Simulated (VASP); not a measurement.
Crystal: BaHCl.

```
Ba H Cl
1.0
     4.42747    0.00000    0.00000
     0.00000    4.42747    0.00000
     0.00000    0.00000    7.23382
Ba H Cl
2 2 2
Direct
  0.00000 0.50000 0.21500
  0.50000 0.00000 0.78500
  0.00000 0.00000 0.00000
  0.50000 0.50000 0.00000
  0.00000 0.50000 0.65000
  0.50000 0.00000 0.35000
```

| Quantity | Value |
| --- | --- |
| Program | VASP 6.6.1 |
| Task | relaxation of cell and atoms |
| Functional | r2SCAN |
| Potentials or basis | VASP PAW PBE potentials, release 64 (Ba_sv, H, Cl) |
| Cutoff | 550 eV |
| k mesh | 6 × 6 × 4 |
| Occupations | fermi-dirac, width 0.1 eV |
| Spin | no spin polarisation |

At the start: pressure 0.0 GPa; volume 23.63 Å³/atom.

**Question.** Where does the relaxation end?

**Answer.** Over 9 steps the energy falls by 3.5 meV/atom and the volume is 23.66 Å³/atom (+0.1 %); space group P4/nmm (No. 129, to 0.1 Å) before and after.

The path:
| step | energy change (eV) | largest force (eV/Å) | pressure (GPa) | volume (Å³) |
| --- | --- | --- | --- | --- |
| 1 | 0.0000 | 0.3583 | 0.05 | 141.80 |
| 2 | -0.0126 | 0.2252 | -0.01 | 141.95 |
| 3 | -0.0207 | 0.0291 | -0.06 | 142.18 |
| 4 | -0.0208 | 0.0203 | -0.06 | 142.20 |
| 5 | -0.0208 | 0.0199 | -0.06 | 142.21 |
| 6 | -0.0210 | 0.0179 | 0.00 | 141.95 |
| 7 | -0.0210 | 0.0164 | 0.05 | 141.74 |
| 8 | -0.0212 | 0.0131 | 0.03 | 141.80 |
| 9 | -0.0213 | 0.0064 | -0.01 | 141.94 |

Final structure:
```yaml
crystal:
  lattice:
    - [4.41556, 0.00000, 0.00000]
    - [0.00000, 4.41556, 0.00000]
    - [0.00000, 0.00000, 7.27992]
  atoms:
    - { symbol: Ba, position: [0.00000, 0.50000, 0.20804] }
    - { symbol: Ba, position: [0.50000, 0.00000, 0.79196] }
    - { symbol: H, position: [0.00000, 0.00000, 0.00000] }
    - { symbol: H, position: [0.50000, 0.50000, 0.00000] }
    - { symbol: Cl, position: [0.00000, 0.50000, 0.65266] }
    - { symbol: Cl, position: [0.50000, 0.00000, 0.34734] }
```

Caveat: the PAW data sets were made with another functional, which shifts forces and pressure a little.

The r2SCAN cell relaxation behind this (6 atoms in its input) took 45 min of wall time on one MPI rank of virtual AMD Turin. Launch command: `mpirun -np 1 vasp_std > vasp.out`. The host was shared, so the time is rough.
